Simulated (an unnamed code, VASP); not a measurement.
MgAuC4N4: VASP beside the unnamed code

Contents of INCAR:

```
ALGO = Normal ; EDIFF = 1E-6
ENCUT = 840 ; GGA = PE
GGA_COMPAT = F ; ISIF = 2
ISMEAR = 0 ; LASPH = T
LCHARG = T ; LELF = T
LREAL = F ; LVHAR = T
LWAVE = F ; NBANDS = 44
NELM = 120 ; PREC = Accurate
SIGMA = 0.1
```

KPOINTS

```
k-points
0
Gamma
  4 4 4
```

The input POSCAR:

```
MgAuC4N4
1.0
    5.9605641800      0.0000000000      0.0000000000
    0.0000000000      5.9605641800      0.0000000000
    0.0000000000      0.0000000000      5.9605641800
Mg C Au N
1 4 1 4
Direct
    0.5000000000      0.5000000000      0.5000000000
    0.1856838400      0.1856838400      0.1856838400
    0.1856838400      0.8143161600      0.8143161600
    0.8143161600      0.1856838400      0.8143161600
    0.8143161600      0.8143161600      0.1856838400
    0.0000000000      0.0000000000      0.0000000000
    0.2990120100      0.2990120100      0.2990120100
    0.2990120100      0.7009879900      0.7009879900
    0.7009879900      0.2990120100      0.7009879900
    0.7009879900      0.7009879900      0.2990120100
```

Input for the unnamed code:

```yaml
crystal:
  lattice:
    - [5.96056418, 0.0, 0.0]
    - [0.0, 5.96056418, 0.0]
    - [0.0, 0.0, 5.96056418]
  atoms:
    - { symbol: Mg, position: [0.5, 0.5, 0.5] }
    - { symbol: C, position: [0.18568384, 0.18568384, 0.18568384] }
    - { symbol: C, position: [0.18568384, 0.81431616, 0.81431616] }
    - { symbol: C, position: [0.81431616, 0.18568384, 0.81431616] }
    - { symbol: C, position: [0.81431616, 0.81431616, 0.18568384] }
    - { symbol: Au, position: [0.0, 0.0, 0.0] }
    - { symbol: "N", position: [0.29901201, 0.29901201, 0.29901201] }
    - { symbol: "N", position: [0.29901201, 0.70098799, 0.70098799] }
    - { symbol: "N", position: [0.70098799, 0.29901201, 0.70098799] }
    - { symbol: "N", position: [0.70098799, 0.70098799, 0.29901201] }
basis:
  ecutwfc: 420
kpoints:
  mp_grid: { grid: [4, 4, 4] }
hamiltonian:
  xc: pbe
scf:
  occupations: { method: gaussian, width: 0.1 }
  lower_state_search: "off"
output:
  forces: true
  stress: true
  eigenvalues: true
```

Alike in both runs: task single point; functional PBE; k mesh 4 × 4 × 4; occupations gaussian, width 0.1 eV; no spin polarisation.

|  | VASP | unnamed code |
| --- | --- | --- |
| version | VASP 6.6.1 | unnamed code |
| potentials or method | VASP PAW PBE potentials, release 64 (Mg_sv, C, Au_sv_GW, N) | scalar-relativistic, plane waves, PAW |
| plane-wave cutoff (eV) | 840 | 420 |
| valence electrons in the cell | 65 | 65 |

```csv
,VASP,unnamed code,unnamed code less VASP
gap on the k mesh at the Fermi level (eV),none,none,-
pressure (GPa),5.8,5.5,-0.32
rms of the force components (eV/Å),0.939,1.039,+0.1002
```

Atom by atom the forces differ by 0.179 eV/Å (rms over components). A gap of «none» marks a metal or a gap that the smearing closes.

Spin-orbit coupling is off throughout. Noted on VASP's run: the standard files for N, O and F lose accuracy on very short bonds.

Run times:

|  | VASP | unnamed code |
| --- | --- | --- |
| wall time | not given | 19 s |
| run on | 1 core | 1 thread |
| processor | Intel Xeon 6975P-C (Granite Rapids) | Intel Xeon at 2.5 GHz (Skylake/Cascade Lake) |
| launch command | `mpirun -np 1 vasp_std > vasp.out` | `dft run input.yaml --threads 1 --pin off --max-ram 2560MiB --backend cpu --events-out ev --progress --plain --runs-dir out` |

Each run was timed once on a shared host, so it is rough. A run may also have computed things that aren't shown. The unnamed code was a development build. These times show the scale of the cost.
